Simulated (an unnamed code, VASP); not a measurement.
## One calculation of GdN, two programs

Contents of INCAR:

```
SYSTEM = GdN
PREC = Accurate
ENCUT = 520
EDIFF = 1E-6
ISMEAR = 0
SIGMA = 0.05
LREAL = .FALSE.
LASPH = .TRUE.
NELM = 150
ALGO = Normal
ISIF = 2
LWAVE = .FALSE.
LCHARG = .FALSE.
ISPIN = 2
MAGMOM = 7.55 0
LORBIT = 11
LMAXMIX = 6
GGA = PE
NBANDS = 22
```

KPOINTS

```
Automatic mesh
0
G
  12 12 12
  0 0 0
```

File POSCAR:

```
GdN
1.0
    0.0000000000      2.4755580936      2.4755580936
    2.4755580936      0.0000000000      2.4755580936
    2.4755580936      2.4755580936      0.0000000000
Gd N
1 1
Direct
    0.0000000000      0.0000000000      0.0000000000
    0.5000000000      0.5000000000      0.5000000000
```

Input for the unnamed code:

```yaml
crystal:
  lattice:
    - [0.0, 2.4755580936, 2.4755580936]
    - [2.4755580936, 0.0, 2.4755580936]
    - [2.4755580936, 2.4755580936, 0.0]
  atoms:
    - { symbol: Gd, position: [0.0, 0.0, 0.0], spin: 7.55 }
    - { symbol: "N", position: [0.5, 0.5, 0.5] }
basis:
  ecutwfc: 420
  ecutrho_ratio: 4
kpoints:
  mp_grid: { grid: [12, 12, 12] }
hamiltonian:
  xc: pbe
scf:
  occupations: { method: gaussian, width: 0.05 }
output:
  forces: true
  stress: true
  eigenvalues: true
  populations: true
magnetization:
  spin_polarized: true
```

Alike in both runs: task single point; functional PBE; k mesh 12 × 12 × 12; occupations gaussian, width 0.05 eV; collinear spin.

|  | VASP | unnamed code |
| --- | --- | --- |
| version | VASP 6.6.1 | unnamed code |
| potentials or method | VASP PAW PBE potentials, release 64 (Gd, N) | scalar-relativistic, plane waves, PAW |
| plane-wave cutoff (eV) | 520 | 420 |
| valence electrons in the cell | 23 | 23 |

VASP gave:

```
gap on the k mesh at the Fermi level (eV)                     : none
pressure (GPa)                                                : 3.1
net moment per atom (μB)                                      : 3.50
size of the moment on the site where the two differ most (μB) : 6.80
```

Estimate the unnamed code's values.

gap on the k mesh at the Fermi level (eV): none; pressure (GPa): 3.0; net moment per atom (μB): 3.50; size of the moment on the site where the two differ most (μB): 6.86.

Site moments also hang on the region over which each program counts them. A gap of «none» marks a metal or a gap that the smearing closes. The functional is the same, so the differences come from potentials, cutoffs and numerics.

Neither program's run includes spin-orbit coupling.

Time and hardware:

- unnamed code: 7.1 s of wall time on 1 thread of an Intel Xeon Platinum 8488C (Sapphire Rapids), started by `dft run input.yaml --threads 1 --pin off --max-ram 2560MiB --backend cpu --events-out ev --progress --plain --runs-dir out`.

Each run was timed once on a shared host, so it is rough. A time includes anything else that the run computed. The unnamed code was a development build.
